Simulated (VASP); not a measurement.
The system is KCl.

```
K Cl
1.0
     0.00000    3.14647    3.14647
     3.14647    0.00000    3.14647
     3.14647    3.14647    0.00000
K Cl
1 1
Cartesian
  0.0000 0.0000 0.0000
  3.1465 3.1465 3.1465
```

Base run:

```yaml
Program: VASP 6.6.1
Functional: PBE
Potentials_or_basis: VASP PAW PBE potentials, release 64 (K_sv, Cl)
Cutoff: 400 eV
k_mesh: 8 × 8 × 8
Occupations: fermi-dirac, width 0.02 eV
Spin: no spin polarisation
```

Its results: band gap on the k mesh 5.19 eV; pressure 0.8 GPa.

**Question.** The run is repeated on the same cell with these changes: functional from PBE to r2SCAN; cutoff from 400 eV to 440 eV. What comes out?

**Answer.** Band gap on the k mesh 5.83 eV; pressure 0.0 GPa.

Caveats: the PAW data sets were made with another functional, which shifts forces and pressure a little (at least some runs).

A k mesh can miss the band edges.

Run times: of two timed runs behind this (inputs of 2 atoms), the shorter took 15 s of wall time and the longer 1.7 min, on one MPI rank of AMD EPYC (Zen 4) or Intel Xeon 8481C. Launch command: `mpirun -np 1 vasp_std > vasp.out`. The hosts were shared, so the times are rough.
